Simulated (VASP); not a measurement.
# CrPdS2 (P1) in VASP: single point with r2SCAN

Aim: the single point of CrPdS2 with r2SCAN.

Everything below comes from runs of VASP 6.6.1. Logs are shortened: lines on timing, memory, paths and dates and some standing lists are left out, and cuts for length are marked.

## (1) The cell of the first run

The typed cell holds 4 atoms: a = 3.488 Å, b = 3.505 Å, c = 7.410 Å, α = 76.78°, β = 90.40°, γ = 59.57°.

## (2) Single point, r2SCAN

The input, POSCAR:

```
CrPdS2
1.0
    1.7282280000      3.0294570000     -0.0177660000
   -1.7456700000      3.0395270000     -0.0130190000
   -1.7496080000      0.9800130000      7.1335870000
Pd Cr S
1 1 2
Direct
    0.8674030000      0.2467110000      0.5053190000
    0.3259540000      0.3532490000      0.9715940000
    0.9733930000      0.1007460000      0.8334460000
    0.7032170000      0.5631950000      0.1610840000
```

The input, INCAR.step1:

```
SYSTEM = CrPdS2
PREC = Accurate ; ENCUT = 520
ISMEAR = -1 ; SIGMA = 0.1
LREAL = .False. ; LASPH = .True.
NELM = 100 ; NBANDS = 25
GGA = PE ; ALGO = Normal
EDIFF = 1E-4 ; LWAVE = .True.
LCHARG = .False.
```

The input, INCAR.step2:

```
SYSTEM = CrPdS2
PREC = Accurate ; ENCUT = 520
EDIFF = 1E-6 ; ISMEAR = -1
SIGMA = 0.1 ; LREAL = .False.
LASPH = .True. ; NELM = 100
ALGO = Normal ; ISIF = 2
LWAVE = .False. ; LCHARG = .False.
METAGGA = R2SCAN ; LMIXTAU = .True.
NBANDS = 25 ; ISTART = 1
```

The input, KPOINTS:

```
Automatic mesh
0
Gamma
  6 6 3
  0 0 0.5
```

Potentials or basis: VASP PAW PBE potentials, release 64 (Pd, Cr_pv, S).

The run is started by

```bash
> cat potpaw_PBE.64/Pd/POTCAR potpaw_PBE.64/Cr_pv/POTCAR potpaw_PBE.64/S/POTCAR > POTCAR
> cp INCAR.step1 INCAR
> mpirun -np 1 vasp_std > vasp.out
> cp INCAR.step2 INCAR
> mpirun -np 1 vasp_std > vasp.out
```

OUTCAR:

```text
SYSTEM = CrPdS2
   PREC = Accurate
   ENCUT = 520
   EDIFF = 1E-6
   ISMEAR = -1
   LREAL = .False.
   LASPH = .True.
   NELM = 100
   ISIF = 2
   METAGGA = R2SCAN
   ISTART = 1

 ion  position               nearest neighbor table
   1  0.867  0.247  0.505-   3 2.35   4 2.47
   2  0.326  0.353  0.972-   3 2.20   3 2.22   3 2.31   4 2.38   4 2.42   4 2.48
   3  0.973  0.101  0.833-   2 2.20   2 2.22   2 2.31   1 2.35
   4  0.703  0.563  0.161-   2 2.38   2 2.42   1 2.47   2 2.48

  LATTYP: Found a triclinic cell.
 ALAT       =     3.4877926208
 B/A-ratio  =     0.9960213282
 C/A-ratio  =     2.1324218451
 COS(alpha) =     0.0010398182
 COS(beta)  =     0.2456791063
 COS(gamma) =     0.4929942696

  Lattice vectors:

 A1 = (   1.7282280000,   3.0294570000,  -0.0177660000)
 A2 = (   3.4738980000,  -0.0100700000,  -0.0047470000)
 A3 = (   0.0039380000,   2.0595140000,  -7.1466060000)

Analysis of symmetry for initial positions (statically):
=====================================================================
 Subroutine PRICEL returns:
 Original cell was already a primitive cell.

 Routine SETGRP: Setting up the symmetry group for a
 triclinic supercell.

 Subroutine GETGRP returns: Found  1 space group operations
 (whereof  1 operations were pure point group operations)
 out of a pool of  2 trial point group operations.

The static configuration has the point symmetry C_1 .

Analysis of symmetry for dynamics (positions and initial velocities):
=====================================================================
 Subroutine PRICEL returns:
 Original cell was already a primitive cell.

 Routine SETGRP: Setting up the symmetry group for a
 triclinic supercell.

 Subroutine GETGRP returns: Found  1 space group operations
 (whereof  1 operations were pure point group operations)
 out of a pool of  2 trial point group operations.

The dynamic configuration has the point symmetry C_1 .

 Subroutine INISYM returns: Found  1 space group operations
 (whereof  1 operations are pure point group operations),
 and found     1 'primitive' translations

----------------------------------------------------------------------------------------

                                     Primitive cell

  volume of cell :      75.2252

  direct lattice vectors                    reciprocal lattice vectors
     1.728228000  3.029457000 -0.017766000     0.288407340  0.165844333  0.047952059
    -1.745670000  3.039527000 -0.013019000    -0.287514246  0.163474306 -0.092974848
    -1.749608000  0.980013000  7.133587000     0.000193549  0.000711376  0.140131672

  length of vectors
     3.487792621  3.505175834  7.410102369     0.336128750  0.343558747  0.140133612

  position of ions in fractional coordinates (direct lattice)
     0.867403000  0.246711000  0.505319000
     0.325954000  0.353249000  0.971594000
     0.973393000  0.100746000  0.833446000
     0.703217000  0.563195000  0.161084000

  ion indices of the primitive-cell ions
   primitive index   ion index
                 1           1
                 2           2
                 3           3
                 4           4

----------------------------------------------------------------------------------------

 KPOINTS: Automatic mesh

Automatic generation of k-mesh.
 Grid dimensions read from file:
 generate k-points for:    6    6    3

 Generating k-lattice:

  Cartesian coordinates                     Fractional coordinates (reciprocal lattice)
     0.048067890  0.027640722  0.007992010     0.166666667 -0.000000000 -0.000000000
    -0.047919041  0.027245718 -0.015495808     0.000000000  0.166666667 -0.000000000
     0.000064516  0.000237125  0.046710557     0.000000000  0.000000000  0.333333333

  Length of vectors
     0.056021458  0.057259791  0.046711204

  Shift w.r.t. Gamma in fractional coordinates (k-lattice)
     0.000000000  0.000000000  0.500000000

 Subroutine IBZKPT returns following result:
 ===========================================

 Found     56 irreducible k-points:

 Following reciprocal coordinates:
            Coordinates               Weight
  0.000000 -0.000000  0.166667      2.000000
  0.166667 -0.000000  0.166667      2.000000
  0.333333 -0.000000  0.166667      2.000000
  0.500000 -0.000000  0.166667      2.000000
 -0.333333 -0.000000  0.166667      2.000000
 -0.166667 -0.000000  0.166667      2.000000
[... 16 lines left out ...]
 -0.333333  0.500000  0.166667      2.000000
 -0.166667  0.500000  0.166667      2.000000
 [... further k-points ...]
   k-points           NKPTS =     56   k-points in BZ     NKDIM =     56   number of bands    NBANDS=     25
   number of dos      NEDOS =    301   number of ions     NIONS =      4
   total plane-waves  NPLWV =  43904
   dimension x,y,z NGX =    28 NGY =   28 NGZ =   56
   dimension x,y,z NGXF=    56 NGYF=   56 NGZF=  112
   ions per type =               1   1   2
   NGX,Y,Z   is equivalent  to a cutoff of  13.35, 13.28, 12.56 a.u.
   NGXF,Y,Z  is equivalent  to a cutoff of  26.69, 26.56, 25.13 a.u.
 SYSTEM =  CrPdS2
   PREC   = accura    normal or accurate (medium, high low for compatibility)
   ISTART =      1    job   : 0-new  1-cont  2-samecut
   ICHARG =      0    charge: 1-file 2-atom 10-const
   ISPIN  =      1    spin polarized calculation?
   LNONCOLLINEAR =      F non collinear calculations
   LSORBIT =      F    spin-orbit coupling
   LASPH  =      T    aspherical Exc in radial PAW
   ENCUT  =  520.0 eV  38.22 Ry    6.18 a.u.   6.48  6.52 13.78*2*pi/ulx,y,z
   NELM   =    100;   NELMIN=  2; NELMDL=  0     # of ELM steps
   EDIFF  = 0.1E-05   stopping-criterion for ELM
   LREAL  =      F    real-space projection
   EDIFFG = 0.1E-04   stopping-criterion for IOM
   NSW    =      0    number of steps for IOM
   IBRION =     -1    ionic relax: 0-MD 1-quasi-New 2-CG
   NFREE  =      0    steps in history (QN), initial steepest desc. (CG)
   ISIF   =      2    stress and relaxation
   ISYM   =      2    0-nonsym 1-usesym 2-fastsym
   POTIM  = 0.5000    time-step for ionic-motion
   TEBEG  =    0.0;   TEEND  =   0.0 temperature during run
   PSTRESS=    0.0 pullay stress
   NELECT =      34.0000    total number of electrons
   NUPDOWN=      -1.0000    fix difference up-down
   EMIN   =  10.00;   EMAX   =-10.00  energy-range for DOS
   EFERMI =   0.00;   METHOD = LEGACY
   ISMEAR =    -1;   SIGMA  =   0.10  broadening in eV -4-tet -1-fermi 0-gaus
   EFERMI_NEDOS =   21; number of points for ismear=-14 and -15
   IALGO  =     38    algorithm
   IMIX   =      4    mixing-type and parameters
     AMIX     =   0.40;   BMIX     =  1.00
     AMIX_MAG =   1.60;   BMIX_MAG =  1.00
  volume/ion in A,a.u.               =      18.81       126.91
  Fermi-wavevector in a.u.,A,eV,Ry     =   1.256358  2.374172 21.475919  1.578436
  Thomas-Fermi vector in A             =   2.390070
   LORBIT       =      0    0 simple, 1 ext, 2 COOP (PROOUT), +10 PAW based schemes
   METAGGA = R2SCAN    functional components
   LHFCALC =     F    Hartree Fock is set to
   AEXX    =    0.0000 exact exchange contribution
   IVDW    =     0    specifies the selected vdW correction
   LEPSILON=     F    determine dielectric tensor
   LRPA    =     F    only Hartree local field effects (RPA)
 non-spin polarized calculation
  energy-cutoff  :      520.00
  volume of cell :       75.23
 maximum number of plane-waves:      2058
 NGX is ok and might be reduce to    28
   NGX = 13   NGY = 13   NGZ = 27

 number of electron      33.9999997 magnetization

 Free energy of the ion-electron system (eV)
  ---------------------------------------------------
  ext. energy  EPLUGINS =         0.00000000
  ---------------------------------------------------
  free energy    TOTEN  =       -54.48245343 eV

  energy without entropy =      -54.29324397  energy(sigma->0) =      -54.38784870

 E-fermi :   5.4781     XC(G=0): -11.0336

 val. band max:        5.4637697820   @ k =   0.5000   0.3333   0.1667
 cond. band min:       5.4795127682   @ k =   0.0000  -0.0000   0.5000
 fundamental gap:      0.0157429862
 Fermi energy:         5.4780931845

 k-point     1 :       0.0000   -0.0000    0.1667
  band No.  band energies     occupation
      1     -39.4926      2.00000
      2     -39.4678      2.00000
      3     -39.4404      2.00000
      4     -10.0520      2.00000
      5      -7.8734      2.00000
      6      -1.0727      2.00000
[... 17 lines left out ...]
     24      11.4836      0.00000
     25      13.3811      0.00000

 k-point     2 :       0.1667   -0.0000    0.1667
  band No.  band energies     occupation
      1     -39.4993      2.00000
      2     -39.4695      2.00000
      3     -39.4419      2.00000
      4      -9.7431      2.00000
      5      -7.8364      2.00000
      6      -0.6762      2.00000
[... 17 lines left out ...]
     24      12.4808      0.00000
     25      13.6670      0.00000

 k-point     3 :       0.3333   -0.0000    0.1667
  band No.  band energies     occupation
      1     -39.5140      2.00000
      2     -39.4734      2.00000
      3     -39.4431      2.00000
      4      -9.0210      2.00000
      5      -7.7469      2.00000
      6      -0.5439      2.00000
[... 17 lines left out ...]
     24      12.2294      0.00000
     25      12.7407      0.00000

 k-point     4 :       0.5000   -0.0000    0.1667
  band No.  band energies     occupation
      1     -39.5218      2.00000
      2     -39.4755      2.00000
      3     -39.4429      2.00000
      4      -8.5764      2.00000
      5      -7.7017      2.00000
      6      -1.0789      2.00000
[... 17 lines left out ...]
     24      11.2882      0.00000
     25      12.2951      0.00000
[... 477 lines left out ...]
 k-point    22 :       0.5000    0.5000    0.1667
  band No.  band energies     occupation
      1     -39.5015      2.00000
      2     -39.4985      2.00000
      3     -39.4412      2.00000
      4      -8.6287      2.00000
      5      -7.6709      2.00000
      6      -1.1089      2.00000
[... 17 lines left out ...]
     24      11.2226      0.00000
     25      12.5311      0.00000

 k-point    23 :      -0.3333    0.5000    0.1667
  band No.  band energies     occupation
      1     -39.5051      2.00000
      2     -39.4954      2.00000
      3     -39.4408      2.00000
      4      -8.6426      2.00000
      5      -7.6680      2.00000
      6      -0.6871      2.00000
[... 17 lines left out ...]
     24      12.3554      0.00000
     25      13.3129      0.00000

 k-point    24 :      -0.1667    0.5000    0.1667
  band No.  band energies     occupation
      1     -39.5169      2.00000
      2     -39.4846      2.00000
      3     -39.4398      2.00000
      4      -8.6212      2.00000
      5      -7.6840      2.00000
      6      -0.7926      2.00000
[... 17 lines left out ...]
     24      12.2979      0.00000
     25      13.2603      0.00000

 [... further k-points ...]

------------------------ aborting loop because EDIFF is reached ----------------------------------------

  FORCE on cell =-STRESS in cart. coord.  units (eV):
  Direction    XX          YY          ZZ          XY          YZ          ZX
  --------------------------------------------------------------------------------------
  -------------------------------------------------------------------------------------
  Total       -3.5207623     -2.1795422     -3.3375809     -0.6796503      0.7868886      0.4488985
  in kB      -74.9866843    -46.4208114    -71.0852087    -14.4754795     16.7594857      9.5608302
  external PRESSURE =     -64.1642348 kB  Pullay stress =       0.0000000 kB

 VOLUME and BASIS-vectors are now :
 -----------------------------------------------------------------------------
  energy-cutoff  :      520.00
  volume of cell :       75.23
      direct lattice vectors                 reciprocal lattice vectors
     1.728228000  3.029457000 -0.017766000     0.288407340  0.165844333  0.047952059
    -1.745670000  3.039527000 -0.013019000    -0.287514246  0.163474306 -0.092974848
    -1.749608000  0.980013000  7.133587000     0.000193549  0.000711376  0.140131672

 POSITION                                       TOTAL-FORCE (eV/Angst)
 -----------------------------------------------------------------------------------
      0.18428      3.87286      3.58611        -0.317668      0.296217     -0.081184
     -1.75324      3.01335      6.92056         0.155608      0.134327      1.069139
      0.04817      4.07186      5.92685        -0.239476     -0.553553     -2.115855
     -0.04967      4.00008      1.12928         0.401536      0.123009      1.127900
 -----------------------------------------------------------------------------------
    total drift:                                0.001550     -0.002156     -0.011057

  FREE ENERGIE OF THE ION-ELECTRON SYSTEM (eV)
  ---------------------------------------------------
  free  energy   TOTEN  =       -54.4824534270 eV

  energy  without entropy=      -54.2932439733  energy(sigma->0) =      -54.38784870
```

Run time: 6.6 min. Hardware: 1 thread of Intel Xeon Platinum 8259CL at 2.50GHz (Skylake/Cascade Lake), shared host; peak memory 0.29 GiB.

What came out:

```
Free energy            : -54.4825 eV
Pressure               : -6.4 GPa
Largest force          : 2.200 eV/Å
Band gap on the k mesh : zero (bands 17 and 18 overlap by 0.42 eV)
```

Forces on the atoms (eV/Å):
```
Pd  -0.318  0.296 -0.081
Cr   0.156  0.134  1.069
S   -0.239 -0.554 -2.116
S    0.402  0.123  1.128
```

Stress tensor (GPa, compression positive):
```
-7.50 -1.45  0.96
-1.45 -4.64  1.68
 0.96  1.68 -7.11
```

Levels at points of the mesh, in eV from the Fermi level:
```csv
k point,band 15,band 16,band 17,band 18,band 19,band 20
"(0.00, 0.00, 0.50)",-0.76,-0.64,-0.30,0.00,0.56,2.95
"(0.50, 0.00, 0.50)",-0.79,-0.63,0.02,0.14,0.56,2.46
"(0.00, 0.50, 0.50)",-0.64,-0.63,-0.09,0.11,0.33,2.41
"(0.50, 0.50, 0.50)",-0.85,-0.64,-0.10,0.02,0.53,2.63
```

Caveat: the cell stands under tension; the PAW data sets were made with another functional, which shifts forces and pressure a little; the run has no spin polarisation.
